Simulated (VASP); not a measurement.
The system is CsMn.

```
Cs Mn
1.0
     3.91600    0.00000    0.00000
     0.00000    3.91600    0.00000
     0.00000    0.00000    3.91600
Cs Mn
1 1
Direct
  0.00000 0.00000 0.00000
  0.50000 0.50000 0.50000
```

| Property | Result |
| --- | --- |
| Program | VASP 6.6.1 |
| Task | relaxation of cell and atoms |
| Functional | PBE |
| Potentials or basis | VASP PAW PBE potentials, release 64 (Cs_sv, Mn_sv) |
| Cutoff | 680 eV |
| k mesh | 4 × 4 × 4 |
| Occupations | gaussian, width 0.1 eV |
| Spin | collinear spin, ferromagnetic start |
| Starting moments | [0.0, 4.61] μB |

At the start: pressure 6.0 GPa; volume 30.03 Å³/atom.

Q: How do energy, volume and symmetry change on relaxing?

A: Over 5 steps the energy falls by 178.3 meV/atom and the volume is 43.23 Å³/atom (+44.0 %); space group Pm-3m (No. 221, to 0.1 Å) before and after; moment 4.34 μB per cell.

The path:
```csv
step,energy change (eV),largest force (eV/Å),pressure (GPa),volume (Å³)
1,0.0000,0.0000,5.97,60.05
2,-0.2585,0.0000,2.41,70.32
3,-0.3466,0.0000,0.55,80.43
4,-0.3548,0.0000,0.18,84.23
5,-0.3567,0.0000,0.09,86.47
```

Final structure:
```xyz
2
Lattice="4.4220 0.0000 0.0000 0.0000 4.4220 0.0000 0.0000 0.0000 4.4220" Properties=species:S:1:pos:R:3 pbc="T T T"
Cs    0.0000    0.0000    0.0000
Mn    2.2110    2.2110    2.2110
```

Caveat: the k points lie up to 0.36 Å⁻¹ apart in the final cell; the volume moved by over 15 % at a fixed basis, so the end points are rough.

Run time: the PBE cell relaxation behind this (2 atoms in its input) took 4 min of wall time on one MPI rank of AMD EPYC 7R13 (Zen 3). Command: `mpirun -np 1 vasp_std > vasp.out`. The host was shared with other jobs, which can slow a run.
